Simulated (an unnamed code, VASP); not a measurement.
**CaSi2S2 in VASP and in the unnamed code**

```xyz
10
Lattice="4.0356 0.0000 0.0000 0.0000 4.0356 0.0000 0.0000 0.0000 15.1244" Properties=species:S:1:pos:R:3 pbc="T T T"
Ca    0.0000    0.0000    0.0000
Ca    2.0178    2.0178    7.5622
Si    0.0000    0.0000    8.7266
Si    2.0178    2.0178    1.1644
Si    0.0000    0.0000    6.3978
Si    2.0178    2.0178   13.9601
S     2.0178    0.0000    2.1681
S     0.0000    2.0178   12.9563
S     0.0000    2.0178    5.3941
S     2.0178    0.0000    9.7303
```

Alike in both runs: functional PBE; k mesh 10 × 10 × 4; occupations gaussian, width 0.1 eV; no spin polarisation.

The unnamed code relaxed the structure, and its values are those at the end. VASP's run is a single point on that final structure, the one shown.

|  | VASP | unnamed code |
| --- | --- | --- |
| version | VASP 6.6.1 | unnamed code |
| potentials or method | VASP PAW PBE potentials, release 64 (Ca_sv, Si, S) | scalar-relativistic, plane waves, PAW |
| plane-wave cutoff (eV) | 520 | 420 |
| valence electrons in the cell | 60 | 60 |

|  | VASP | unnamed code | unnamed code less VASP |
| --- | --- | --- | --- |
| gap on the k mesh at the Fermi level (eV) | none | none | - |
| pressure (GPa) | 0.0 | 0.0 | +0.03 |

A gap of «none» marks a metal or a gap that the smearing closes.

Cost of the runs:

|  | VASP | unnamed code |
| --- | --- | --- |
| wall time | not given | 12 min |
| run on | 1 core | 1 thread |
| processor | Intel Xeon Platinum 8259CL (Skylake/Cascade Lake) | Arm Neoverse N1 |
| launch command | `mpirun -np 1 vasp_std > vasp.out` | `dft run input.yaml --threads 1 --pin off --max-ram 2560MiB --backend cpu --events-out ev --progress --plain --runs-dir out` |

Each time is that of a single run on a host shared with other jobs, which can slow it. The unnamed code's time covers its whole relaxation, of 8 steps. The unnamed code was a development build. These times show the scale of the cost.
